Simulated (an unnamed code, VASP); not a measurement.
# TaW2: VASP beside the unnamed code

The input INCAR:

```
PREC = Accurate ; ENCUT = 600
EDIFF = 1E-6 ; ISMEAR = 0
SIGMA = 0.1 ; LREAL = False
LASPH = True ; NELM = 80
ALGO = Normal ; ISIF = 3
LWAVE = False ; LCHARG = False
GGA = PE ; IBRION = 2
NSW = 90 ; EDIFFG = -0.04
```

The input KPOINTS:

```
regular mesh
0
Gamma
  6 6 6
```

The input POSCAR:

```
TaW2
1.0
    4.7195649862      0.0000000000      0.0000000000
   -2.3597824931      4.0872631729      0.0000000000
    0.0000000000      0.0000000000      2.6946614358
Ta W
1 2
Direct
    0.0000000000      0.0000000000      0.0000000000
    0.3333333333      0.6666666667      0.5000000000
    0.6666666667      0.3333333333      0.5000000000
```

Input for the unnamed code:

```yaml
crystal:
  lattice:
    - [4.7195649862, 0.0, 0.0]
    - [-2.3597824931, 4.0872631729, 0.0]
    - [0.0, 0.0, 2.6946614358]
  atoms:
    - { symbol: Ta, position: [0.0, 0.0, 0.0] }
    - { symbol: W, position: [0.3333333333, 0.6666666667, 0.5] }
    - { symbol: W, position: [0.6666666667, 0.3333333333, 0.5] }
basis:
  ecutwfc: 420
kpoints:
  mp_grid: { grid: [6, 6, 6] }
hamiltonian:
  xc: pbe
scf:
  occupations: { method: gaussian, width: 0.1 }
  lower_state_search: "off"
output:
  forces: true
  stress: true
  eigenvalues: true
relax:
  adjacent_minimum: "off"
  f_tol: 0.04
  max_steps: 70
  cell: { stress_tol: 0.4 }
```

Change from the starting cell: species swapped into the TbGa2 type (P6/mmm, No. 191).

Alike in both runs: task relaxation of cell and atoms; functional PBE; k mesh 6 × 6 × 6; occupations gaussian, width 0.1 eV; no spin polarisation.

|  | VASP | unnamed code |
| --- | --- | --- |
| version | VASP 6.6.1 | unnamed code |
| potentials or method | VASP PAW PBE potentials, release 64 (Ta_pv, W_sv) | scalar-relativistic, plane waves, PAW |
| plane-wave cutoff (eV) | 600 | 420 |
| valence electrons in the cell | 39 | 41 |

|  | VASP | unnamed code | unnamed code less VASP |
| --- | --- | --- | --- |
| gap on the k mesh at the Fermi level, each at its own relaxed structure (eV) | none | none | - |
| relaxed volume (Å³/atom) | 17.24 | 17.21 | -0.034 |
| relaxed length of the cell vector where the two differ most in proportion (Å) | 2.610 | 2.607 | -0.0031 |

A gap of «none» marks a metal or a gap that the smearing closes. VASP's potentials hold 39 valence electrons a cell and the unnamed code's 41, so a difference there can come from the potentials and not from the codes.

The k mesh is coarse, so the values compare programs but aren't converged. Spin-orbit coupling is off throughout.

Run times:

|  | VASP | unnamed code |
| --- | --- | --- |
| wall time | not given | 25 s |
| run on | 1 core | 1 thread |
| processor | Intel Xeon Platinum 8259CL (Skylake/Cascade Lake) | AMD EPYC (Zen 3) |
| launch command | `mpirun -np 1 vasp_std > vasp.out` | `dft run input.yaml --threads 1 --pin off --max-ram 2560MiB --backend cpu --events-out ev --progress --plain --runs-dir out` |

Each run was timed once on a host shared with other jobs, which can slow it. The unnamed code's time covers its whole relaxation, of 5 steps. The unnamed code was a development build.
